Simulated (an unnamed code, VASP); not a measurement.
## Two plane-wave programs on Te2Mo

The input INCAR:

```
PREC = Accurate
ENCUT = 400
EDIFF = 1E-6
ISMEAR = 0
SIGMA = 0.04
LREAL = F
LASPH = T
NELM = 120
ALGO = Normal
ISIF = 2
LWAVE = F
LCHARG = F
LDIPOL = T
IDIPOL = 3
DIPOL = 0.5 0.5 0.373
GGA = PS
IVDW = 12
NBANDS = 20
GGA_COMPAT = F
NELMDL = -8
```

Contents of KPOINTS:

```
regular mesh
0
Gamma
  12 12 1
```

POSCAR

```
Te2Mo
1.0
    3.3942094711      0.0000000000      0.0000000000
   -1.6971047356      2.9394716278      0.0000000000
    0.0000000000      0.0000000000     25.3000000000
Te Mo
2 1
Direct
    0.6666666667      0.3333333333      0.3007357995
    0.6666666667      0.3333333333      0.4456869688
    0.3333333333      0.6666666667      0.3731821459
```

Input for the unnamed code:

```yaml
crystal:
  lattice:
    - [3.3942093597, 0.0, 0.0]
    - [-1.6971046799, 2.9394715313, 0.0]
    - [0.0, 0.0, 25.3]
  atoms:
    - { symbol: Te, position: [0.6666666667, 0.3333333333, 0.3007357971] }
    - { symbol: Mo, position: [0.3333333333, 0.6666666667, 0.3731821458] }
    - { symbol: Te, position: [0.6666666667, 0.3333333333, 0.4456869698] }
basis:
  ecutwfc: 420
kpoints:
  mp_grid: { grid: [12, 12, 1] }
hamiltonian:
  xc: pbesol
  dispersion: d3bj
  pseudopotentials: { kind: paw, paw: { folder: soft_1 } }
scf:
  occupations: { method: gaussian, width: 0.04 }
  n_extra_bands: 7
  max_iter: 160
output:
  forces: true
  eigenvalues: true
  write_density: true
  write_potential: true
  elf: true
  volumetric_format: npy
efield:
  axis: 3
  dipole_correction: true
```

Alike in both runs: task single point; functional PBEsol; dispersion D3(BJ); k mesh 12 × 12 × 1; occupations gaussian, width 0.04 eV; no spin polarisation.

```csv
,VASP,unnamed code
version,VASP 6.6.1,unnamed code
potentials or method,"VASP PAW PBE potentials, release 64 (Te, Mo_sv), cutoff 400 eV","scalar-relativistic, plane waves, PAW"
valence electrons in the cell,26,46
```

The unnamed code gave:

| Property | Result |
| --- | --- |
| gap on the k mesh at the Fermi level (eV) | 1.16 |
| least direct gap on the mesh (eV) | 1.46 |
| rms of the force components (eV/Å) | 0.017 |

Which values does VASP return?

gap on the k mesh at the Fermi level (eV): 1.16; least direct gap on the mesh (eV): 1.46; rms of the force components (eV/Å): 0.032.

VASP's potentials were made for PBE, not for PBEsol, and the unnamed code warns of the same on its side. VASP's potentials hold 26 valence electrons a cell and the unnamed code's 46, so a difference there can come from the potentials and not from the codes. The unnamed code's warnings: xc potential rough in thin density.

Spin-orbit coupling is off throughout.

Time and hardware:

|  | unnamed code | VASP |
| --- | --- | --- |
| wall time | 9.8 s | not given |
| run on | 2 threads | 1 core |
| processor | Intel Xeon Platinum 8375C (Ice Lake) | AMD EPYC 7R13 (Zen 3) |
| launch command | `dft run input.yaml --threads 2 --pin off --max-ram 5120MiB --backend cpu --events-out ev --progress --plain --runs-dir out` | `mpirun -np 1 vasp_std > vasp.out` |

Each time is that of a single run on a host shared with other jobs, which can slow it. A run may also have computed things that aren't shown. The unnamed code was a development build.
